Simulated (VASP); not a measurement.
# PbS (P-6m2) in VASP: notebook

The runs below take PbS through single point, with LDA.

Everything below comes from runs of VASP 6.6.1. Logs are shortened: lines on timing, memory, paths and dates and some standing lists are left out, and cuts for length are marked.

### Step 1. The cell of the first run

The structure is hexagonal, space group P-6m2 (No. 187). The conventional cell has a = 3.978 Å, b = 3.978 Å, c = 3.684 Å, α = 90.00°, β = 90.00°, γ = 120.00°. Within 4.0 Å of Pb (site symmetry -6m2) lie 6 S at 2.94 Å and 8 Pb at 3.68 to 3.98 Å. Within 4.0 Å of S (site symmetry -6m2) lie 6 Pb at 2.94 Å and 8 S at 3.68 to 3.98 Å.

### Step 2. Single point, LDA

INCAR reads:

```
ALGO     = Normal         # electronic algorithm
EDIFF    = 1E-6           # SCF threshold, eV
ENCUT    = 500            # plane-wave cutoff, eV
GGA      = CA             # functional
GGA_COMPAT= False        
ISIF     = 2              # what is computed and relaxed
ISMEAR   = -1             # smearing method
LASPH    = True           # aspherical terms in the spheres
LCHARG   = False          # write CHGCAR
LREAL    = False          # projectors in reciprocal space
LWAVE    = False          # write WAVECAR
NBANDS   = 17             # bands
NELM     = 120            # most SCF steps
PREC     = Accurate       # precision mode
SIGMA    = 0.1            # smearing width, eV
```

KPOINTS reads:

```
k-points
0
Gamma
  6 6 6
```

POSCAR reads:

```
PbS
1.0
    3.9775942759      0.0000000000      0.0000000000
   -1.9887971331      3.4446976856      0.0000000000
    0.0000000000      0.0000000000      3.6843288961
Pb S
1 1
Direct
    0.0000000000      0.0000000000      0.0000000000
    0.6666666667      0.3333333333      0.5000000000
```

Potentials or basis: VASP PAW LDA potentials, release 64 (Pb_d, S).

Launch:

```sh
$ cat potpaw_LDA.64/Pb_d/POTCAR potpaw_LDA.64/S/POTCAR > POTCAR
$ mpirun -np 1 vasp_std > vasp.out
```

OUTCAR:

```text
EDIFF = 1E-6
   ENCUT = 500
   GGA = CA
   ISIF = 2
   ISMEAR = -1
   LASPH = True
   LREAL = False
   NELM = 120
   PREC = Accurate

 ion  position               nearest neighbor table
   1  0.000  0.000  0.000-   2 2.94   2 2.94   2 2.94   2 2.94   2 2.94   2 2.94
   2  0.667  0.333  0.500-   1 2.94   1 2.94   1 2.94   1 2.94   1 2.94   1 2.94

  LATTYP: Found a hexagonal cell.
 ALAT       =     3.9775942759
 C/A-ratio  =     0.9262706653

  Lattice vectors:

 A1 = (   3.9775942759,   0.0000000000,   0.0000000000)
 A2 = (  -1.9887971331,   3.4446976856,   0.0000000000)
 A3 = (   0.0000000000,   0.0000000000,   3.6843288961)

Analysis of symmetry for initial positions (statically):
=====================================================================
 Subroutine PRICEL returns:
 Original cell was already a primitive cell.

 Routine SETGRP: Setting up the symmetry group for a
 hexagonal supercell.

 Subroutine GETGRP returns: Found 12 space group operations
 (whereof 12 operations were pure point group operations)
 out of a pool of 24 trial point group operations.

The static configuration has the point symmetry D_3h.

Analysis of symmetry for dynamics (positions and initial velocities):
=====================================================================
 Subroutine PRICEL returns:
 Original cell was already a primitive cell.

 Routine SETGRP: Setting up the symmetry group for a
 hexagonal supercell.

 Subroutine GETGRP returns: Found 12 space group operations
 (whereof 12 operations were pure point group operations)
 out of a pool of 24 trial point group operations.

The dynamic configuration has the point symmetry D_3h.

 Subroutine INISYM returns: Found 12 space group operations
 (whereof 12 operations are pure point group operations),
 and found     1 'primitive' translations

----------------------------------------------------------------------------------------

                                     Primitive cell

  volume of cell :      50.4812

  direct lattice vectors                    reciprocal lattice vectors
     3.977594276  0.000000000  0.000000000     0.251408246  0.145150618  0.000000000
    -1.988797133  3.444697686  0.000000000     0.000000000  0.290301237  0.000000000
     0.000000000  0.000000000  3.684328896     0.000000000  0.000000000  0.271419851

  length of vectors
     3.977594276  3.977594271  3.684328896     0.290301237  0.290301237  0.271419851

  position of ions in fractional coordinates (direct lattice)
     0.000000000  0.000000000  0.000000000
     0.666666667  0.333333333  0.500000000

  ion indices of the primitive-cell ions
   primitive index   ion index
                 1           1
                 2           2

----------------------------------------------------------------------------------------

 KPOINTS: k-points

Automatic generation of k-mesh.
 Grid dimensions read from file:
 generate k-points for:    6    6    6

 Generating k-lattice:

  Cartesian coordinates                     Fractional coordinates (reciprocal lattice)
     0.041901374  0.024191770  0.000000000     0.166666667  0.000000000  0.000000000
     0.000000000  0.048383540  0.000000000     0.000000000  0.166666667  0.000000000
     0.000000000  0.000000000  0.045236642     0.000000000  0.000000000  0.166666667

  Length of vectors
     0.048383539  0.048383540  0.045236642

  Shift w.r.t. Gamma in fractional coordinates (k-lattice)
     0.000000000  0.000000000  0.000000000

 Subroutine IBZKPT returns following result:
 ===========================================

 Found     28 irreducible k-points:

 Following reciprocal coordinates:
            Coordinates               Weight
  0.000000  0.000000  0.000000      1.000000
  0.166667 -0.000000  0.000000      6.000000
  0.333333  0.000000  0.000000      6.000000
  0.500000  0.000000  0.000000      3.000000
  0.166667  0.166667  0.000000      6.000000
  0.333333  0.166667  0.000000     12.000000
[... 16 lines left out ...]
  0.166667 -0.000000  0.500000      6.000000
  0.333333  0.000000  0.500000      6.000000
 [... further k-points ...]
   k-points           NKPTS =     28   k-points in BZ     NKDIM =     28   number of bands    NBANDS=     17
   number of dos      NEDOS =    301   number of ions     NIONS =      2
   total plane-waves  NPLWV =  25200
   dimension x,y,z NGX =    30 NGY =   30 NGZ =   28
   dimension x,y,z NGXF=    60 NGYF=   60 NGZF=   56
   ions per type =               1   1
   NGX,Y,Z   is equivalent  to a cutoff of  12.54, 12.54, 12.63 a.u.
   NGXF,Y,Z  is equivalent  to a cutoff of  25.08, 25.08, 25.27 a.u.
 SYSTEM =  unknown system
   PREC   = accura    normal or accurate (medium, high low for compatibility)
   ISTART =      0    job   : 0-new  1-cont  2-samecut
   ICHARG =      2    charge: 1-file 2-atom 10-const
   ISPIN  =      1    spin polarized calculation?
   LNONCOLLINEAR =      F non collinear calculations
   LSORBIT =      F    spin-orbit coupling
   LASPH  =      T    aspherical Exc in radial PAW
   ENCUT  =  500.0 eV  36.75 Ry    6.06 a.u.   7.25  7.25  6.72*2*pi/ulx,y,z
   NELM   =    120;   NELMIN=  2; NELMDL= -5     # of ELM steps
   EDIFF  = 0.1E-05   stopping-criterion for ELM
   LREAL  =      F    real-space projection
   EDIFFG = 0.1E-04   stopping-criterion for IOM
   NSW    =      0    number of steps for IOM
   IBRION =     -1    ionic relax: 0-MD 1-quasi-New 2-CG
   NFREE  =      0    steps in history (QN), initial steepest desc. (CG)
   ISIF   =      2    stress and relaxation
   ISYM   =      2    0-nonsym 1-usesym 2-fastsym
   POTIM  = 0.5000    time-step for ionic-motion
   TEBEG  =    0.0;   TEEND  =   0.0 temperature during run
   PSTRESS=    0.0 pullay stress
   NELECT =      20.0000    total number of electrons
   NUPDOWN=      -1.0000    fix difference up-down
   EMIN   =  10.00;   EMAX   =-10.00  energy-range for DOS
   EFERMI =   0.00;   METHOD = LEGACY
   ISMEAR =    -1;   SIGMA  =   0.10  broadening in eV -4-tet -1-fermi 0-gaus
   EFERMI_NEDOS =   21; number of points for ismear=-14 and -15
   IALGO  =     38    algorithm
   IMIX   =      4    mixing-type and parameters
     AMIX     =   0.40;   BMIX     =  1.00
     AMIX_MAG =   1.60;   BMIX_MAG =  1.00
  volume/ion in A,a.u.               =      25.24       170.33
  Fermi-wavevector in a.u.,A,eV,Ry     =   1.202379  2.272167 19.670161  1.445716
  Thomas-Fermi vector in A             =   2.338162
   LORBIT       =      0    0 simple, 1 ext, 2 COOP (PROOUT), +10 PAW based schemes
   GGA     = CA    functional components
   LHFCALC =     F    Hartree Fock is set to
   AEXX    =    0.0000 exact exchange contribution
   IVDW    =     0    specifies the selected vdW correction
   LEPSILON=     F    determine dielectric tensor
   LRPA    =     F    only Hartree local field effects (RPA)
 non-spin polarized calculation
  energy-cutoff  :      500.00
  volume of cell :       50.48
 maximum number of plane-waves:      1334
 NGX is ok and might be reduce to    30

 number of electron      20.0000002 magnetization

 Free energy of the ion-electron system (eV)
  ---------------------------------------------------
  ext. energy  EPLUGINS =         0.00000000
  ---------------------------------------------------
  free energy    TOTEN  =        -9.75502160 eV

  energy without entropy =       -9.75009688  energy(sigma->0) =       -9.75255924

 E-fermi :   5.9350     XC(G=0): -10.1717

 val. band max:        5.4686482751   @ k =   0.1667   0.1667   0.1667
 cond. band min:       6.1333399037   @ k =   0.0000   0.0000   0.5000
 fundamental gap:      0.6646916286
 Fermi energy:         5.9349742755

 k-point     1 :       0.0000    0.0000    0.0000
  band No.  band energies     occupation
      1     -10.9801      2.00000
      2     -10.9291      2.00000
      3     -10.9291      2.00000
      4     -10.8171      2.00000
      5     -10.8171      2.00000
      6      -7.8345      2.00000
[... 9 lines left out ...]
     16      17.3091      0.00000
     17      17.3411      0.00000

 k-point     2 :       0.1667   -0.0000    0.0000
  band No.  band energies     occupation
      1     -10.9713      2.00000
      2     -10.9389      2.00000
      3     -10.9071      2.00000
      4     -10.8289      2.00000
      5     -10.8196      2.00000
      6      -7.5832      2.00000
[... 9 lines left out ...]
     16      16.1780      0.00000
     17      16.7903      0.00000

 k-point     3 :       0.3333    0.0000    0.0000
  band No.  band energies     occupation
      1     -10.9774      2.00000
      2     -10.9354      2.00000
      3     -10.8625      2.00000
      4     -10.8524      2.00000
      5     -10.8246      2.00000
      6      -6.9439      2.00000
[... 9 lines left out ...]
     16      16.6964      0.00000
     17      17.1187      0.00000

 k-point     4 :       0.5000    0.0000    0.0000
  band No.  band energies     occupation
      1     -10.9886      2.00000
      2     -10.9255      2.00000
      3     -10.8639      2.00000
      4     -10.8399      2.00000
      5     -10.8271      2.00000
      6      -6.4905      2.00000
[... 9 lines left out ...]
     16      17.3049      0.00000
     17      17.3886      0.00000
[... 343 lines left out ...]
      1     -10.9162      2.00000
      2     -10.9162      2.00000
      3     -10.8819      2.00000
      4     -10.8819      2.00000
      5     -10.8196      2.00000
      6      -6.4951      2.00000
[... 9 lines left out ...]
     16      14.7204      0.00000
     17      14.7204      0.00000

 k-point    23 :       0.1667   -0.0000    0.5000
  band No.  band energies     occupation
      1     -10.9215      2.00000
      2     -10.9178      2.00000
      3     -10.8957      2.00000
      4     -10.8864      2.00000
      5     -10.8045      2.00000
      6      -6.3063      2.00000
[... 9 lines left out ...]
     16      14.6945      0.00000
     17      15.9596      0.00000

 k-point    24 :       0.3333    0.0000    0.5000
  band No.  band energies     occupation
      1     -10.9848      2.00000
      2     -10.9351      2.00000
      3     -10.8954      2.00000
      4     -10.8543      2.00000
      5     -10.7721      2.00000
      6      -5.8958      2.00000
[... 9 lines left out ...]
     16      16.5186      0.00000
     17      18.5185      0.00000

 [... further k-points ...]
[... 5 lines left out ...]
  --------------------------------------------------------------------------------------
  -------------------------------------------------------------------------------------
  Total       -0.1974958     -0.1974958      0.2445850     -0.0000000      0.0000000     -0.0000000
  in kB       -6.2681359     -6.2681359      7.7626558     -0.0000000      0.0000000     -0.0000000
  external PRESSURE =      -1.5912053 kB  Pullay stress =       0.0000000 kB

 VOLUME and BASIS-vectors are now :
 -----------------------------------------------------------------------------
  energy-cutoff  :      500.00
  volume of cell :       50.48
      direct lattice vectors                 reciprocal lattice vectors
     3.977594276  0.000000000  0.000000000     0.251408246  0.145150618  0.000000000
    -1.988797133  3.444697686  0.000000000     0.000000000  0.290301237  0.000000000
     0.000000000  0.000000000  3.684328896     0.000000000  0.000000000  0.271419851

 POSITION                                       TOTAL-FORCE (eV/Angst)
 -----------------------------------------------------------------------------------
      0.00000      0.00000      0.00000        -0.000000      0.000000      0.000000
      1.98880      1.14823      1.84216         0.000000      0.000000      0.000000
 -----------------------------------------------------------------------------------
    total drift:                               -0.000000      0.000000      0.000000

  FREE ENERGIE OF THE ION-ELECTRON SYSTEM (eV)
  ---------------------------------------------------
  free  energy   TOTEN  =        -9.7550216006 eV

  energy  without entropy=       -9.7500968770  energy(sigma->0) =       -9.75255924
```

Run time: 30 s. Hardware: 1 thread of Intel Xeon Platinum 8259CL at 2.50GHz (Skylake/Cascade Lake), shared host; peak memory 0.15 GiB.

Results:

| Quantity | Value |
| --- | --- |
| Free energy | -9.7550 eV |
| Pressure | -0.2 GPa |
| Band gap on the k mesh | zero (bands 10 and 11 overlap by 1.06 eV) |

Caveat: spin-orbit coupling is left out, which moves the levels of the heavy elements.

### Step 3. Single point, LDA

This run uses another cell than the first one, of 25.97 Å³/atom.

INCAR reads:

```
SYSTEM = PbS
PREC     = Accurate       ! precision mode
ENCUT    = 500            ! plane-wave cutoff, eV
EDIFF    = 1E-6           ! SCF threshold, eV
ISMEAR   = -1             ! smearing method
SIGMA    = 0.1            ! smearing width, eV
LREAL    = .FALSE.        ! projectors in reciprocal space
LASPH    = .TRUE.         ! aspherical terms in the spheres
NELM     = 120            ! most SCF steps
ALGO     = Normal         ! electronic algorithm
ISIF     = 2              ! what is computed and relaxed
LWAVE    = .FALSE.        ! write WAVECAR
LCHARG   = .FALSE.        ! write CHGCAR
GGA      = CA             ! functional
NBANDS   = 17             ! bands
GGA_COMPAT= .FALSE.
```

KPOINTS reads:

```
Automatic mesh
0
G
  6 6 6
  0 0 0
```

POSCAR reads:

```
PbS
1.0
    4.0156596919      0.0000000000      0.0000000000
   -2.0078298411      3.4776633029      0.0000000000
    0.0000000000      0.0000000000      3.7195877743
Pb S
1 1
Direct
    0.0000000000      0.0000000000      0.0000000000
    0.6666666667      0.3333333333      0.5000000000
```

Potentials or basis: VASP PAW LDA potentials, release 64 (Pb_d, S).

Launch:

```sh
$ cat potpaw_LDA.64/Pb_d/POTCAR potpaw_LDA.64/S/POTCAR > POTCAR
$ mpirun -np 1 vasp_std > vasp.out
```

Wall time 31 s (1 thread of Intel Xeon Platinum 8259CL at 2.50GHz (Skylake/Cascade Lake), shared host); peak memory 0.15 GiB.

It converged, with:

- Free energy: -9.7465 eV
- Pressure: -1.8 GPa
- Band gap on the k mesh: zero (bands 10 and 11 overlap by 0.89 eV)

Stress tensor (GPa, compression positive):
```
-2.07  0.00  0.00
 0.00 -2.07  0.00
 0.00  0.00 -1.35
```

Levels at points of the mesh, in eV from the Fermi level:
```csv
k point,band 6,band 7,band 8,band 9,band 10,band 11,band 12,band 13,band 14,band 15
"(0.00, 0.00, 0.00)",-13.57,-6.39,-2.40,-1.87,-1.87,3.36,3.36,5.02,6.69,6.94
"(0.50, 0.00, 0.00)",-12.30,-8.77,-2.98,-1.95,-1.32,1.91,3.88,5.19,5.41,11.04
"(0.00, 0.00, 0.50)",-12.30,-9.34,-1.24,-1.24,0.11,0.75,3.86,3.86,8.09,8.09
"(0.50, 0.00, 0.50)",-11.54,-7.55,-4.48,-4.41,-1.58,1.96,2.63,2.70,8.26,10.87
```

Caveat: spin-orbit coupling is left out, which moves the levels of the heavy elements.

### Step 4. Single point, LDA

This run uses another cell than the first one, of 26.70 Å³/atom.

INCAR reads:

```
SYSTEM = PbS
  PREC = Accurate
  ENCUT = 500
  EDIFF = 1E-6
  ISMEAR = -1
  SIGMA = 0.1
  LREAL = .False.
  LASPH = .True.
  NELM = 120
  ALGO = Normal
  ISIF = 2
  LWAVE = .False.
  LCHARG = .False.
  GGA = CA
  NBANDS = 17
  GGA_COMPAT = .False.
```

KPOINTS reads:

```
regular mesh
0
Gamma
  6 6 6
  0 0 0
```

POSCAR reads:

```
PbS
1.0
    4.0530168110      0.0000000000      0.0000000000
   -2.0265084006      3.5100155170      0.0000000000
    0.0000000000      0.0000000000      3.7541905778
Pb S
1 1
Direct
    0.0000000000      0.0000000000      0.0000000000
    0.6666666667      0.3333333333      0.5000000000
```

Launch:

```sh
$ cat potpaw_LDA.64/Pb_d/POTCAR potpaw_LDA.64/S/POTCAR > POTCAR
$ mpirun -np 1 vasp_std > vasp.out
```

It took 28 s on 1 thread of Intel Xeon Platinum 8259CL at 2.50GHz (Skylake/Cascade Lake), shared host; peak memory 0.15 GiB.

Results (log left out):

| Quantity | Value |
| --- | --- |
| Free energy | -9.7238 eV |
| Pressure | -3.3 GPa |
| Band gap on the k mesh | zero (bands 10 and 11 overlap by 0.74 eV) |

Stress tensor (GPa, compression positive):
```
-3.31  0.00  0.00
 0.00 -3.31  0.00
 0.00  0.00 -3.17
```

Levels at points of the mesh, in eV from the Fermi level:
```csv
k point,band 8,band 9,band 10,band 11,band 12,band 13
"(0.00, 0.00, 0.00)",-2.30,-1.78,-1.78,3.34,3.34,5.08
"(0.50, 0.00, 0.00)",-2.86,-1.93,-1.26,1.85,3.83,5.23
"(0.00, 0.00, 0.50)",-1.17,-1.17,0.04,0.73,3.79,3.79
"(0.50, 0.00, 0.50)",-4.31,-4.26,-1.51,1.98,2.64,2.66
```

Caveat: the cell stands under tension; semilocal functionals underestimate gaps, and a narrow one can read as zero; spin-orbit coupling is left out, which moves the levels of the heavy elements.

### Step 5. The runs side by side

| cell | gap on the mesh (eV) | pressure (GPa) |
| --- | --- | --- |
| a = 3.978, b = 3.978, c = 3.684 Å, angles 90.0, 90.0, 120.0°, 2 atoms | none | -0.2 |
| a = 4.016, b = 4.016, c = 3.720 Å, angles 90.0, 90.0, 120.0°, 2 atoms | none | -1.8 |
| a = 4.053, b = 4.053, c = 3.754 Å, angles 90.0, 90.0, 120.0°, 2 atoms | none | -3.3 |

Alike in all rows: task single point; level LDA; potentials or basis VASP PAW LDA potentials, release 64 (Pb_d, S); no spin polarisation; k mesh 6 × 6 × 6; cutoff (eV) 500; smearing fermi-dirac 0.1 eV.

Caveats: spin-orbit coupling is left out, which moves the levels of the heavy elements; the cell stands under tension (at least some runs); semilocal functionals underestimate gaps, and a narrow one can read as zero (at least some runs).

Absolute energies hang on the potentials; compare differences alone.

The gap in the log of VASP goes by the Fermi energy; the results here count the filled bands.